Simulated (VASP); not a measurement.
**CmSi: single point with PBE+U**

Crystal: CmSi.

```
Cm Si
1.0
     3.67388    0.00000    0.00000
     0.00000    3.67388    0.00000
     0.00000    0.00000    3.67388
Cm Si
1 1
Cartesian
  0.0000 0.0000 0.0000
  1.8369 1.8369 1.8369
```

- Program: VASP 6.6.1
- Task: single point
- Functional: PBE
- Potentials or basis: VASP PAW PBE potentials, release 64 (Cm, Si)
- Cutoff: 520 eV
- k mesh: 8 × 8 × 8
- Occupations: gaussian, width 0.05 eV
- Spin: collinear spin
- Starting moments: [7.0, 0.0] μB
- Hubbard terms: Cm f U = 4.0 eV

```yaml
Pressure: -4.1 GPa
Net_moment: 7.35 μB per cell
Site_moments: Cm +7.02; Si -0.03 μB
Valence_electrons_inside_the_program's_atomic_spheres: Cm 16.12; Si 1.59
```

Levels at points of the mesh, in eV from the Fermi level:
Spin up:
```tsv
k point	band 12	band 13	band 14	band 15	band 16	band 17	band 18	band 19
(0.00, 0.00, 0.00)	-5.00	-1.28	-1.28	1.63	1.63	1.63	3.65	3.98
(0.50, 0.00, 0.00)	-4.93	-4.93	-0.40	-0.40	-0.26	4.65	5.19	5.47
(0.50, 0.50, 0.00)	-4.91	-1.68	-1.68	-1.59	1.74	1.74	2.74	3.51
(0.50, 0.50, 0.50)	-3.95	-3.65	-3.65	-3.65	4.29	4.29	4.29	6.51
```
Spin down:
| k point | band 4 | band 5 | band 6 | band 7 | band 8 | band 9 | band 10 | band 11 |
| --- | --- | --- | --- | --- | --- | --- | --- | --- |
| (0.00, 0.00, 0.00) | -19.13 | -9.20 | -0.20 | -0.20 | 0.96 | 0.96 | 0.96 | 2.60 |
| (0.50, 0.00, 0.00) | -19.07 | -6.86 | -4.66 | 0.13 | 0.13 | 1.14 | 1.84 | 2.46 |
| (0.50, 0.50, 0.00) | -19.01 | -7.10 | -1.64 | -1.64 | -0.49 | 1.28 | 2.54 | 2.54 |
| (0.50, 0.50, 0.50) | -19.54 | -5.46 | -3.28 | -3.28 | -3.28 | 2.62 | 2.62 | 2.62 |

Eigenvalues of the final occupation matrices:
| site | spin | trace | eigenvalues |
| --- | --- | --- | --- |
| site 1 f | 1 | 6.92 | 0.99 0.99 0.99 0.99 0.99 0.99 0.99 |
| site 1 f | 2 | 0.06 | 0.01 0.01 0.01 0.01 0.01 0.01 0.02 |

Run time: 53 s on 1 thread of Intel(R) Xeon(R) 6975P-C (Granite Rapids), with other jobs on the host, peak memory 0.23 GiB.

Caveat: the magnetic or orbital state may not be the lowest; the cell stands under tension; spin-orbit coupling is left out, which moves the levels of the heavy elements; the U is typed as a test and isn't derived for this compound.
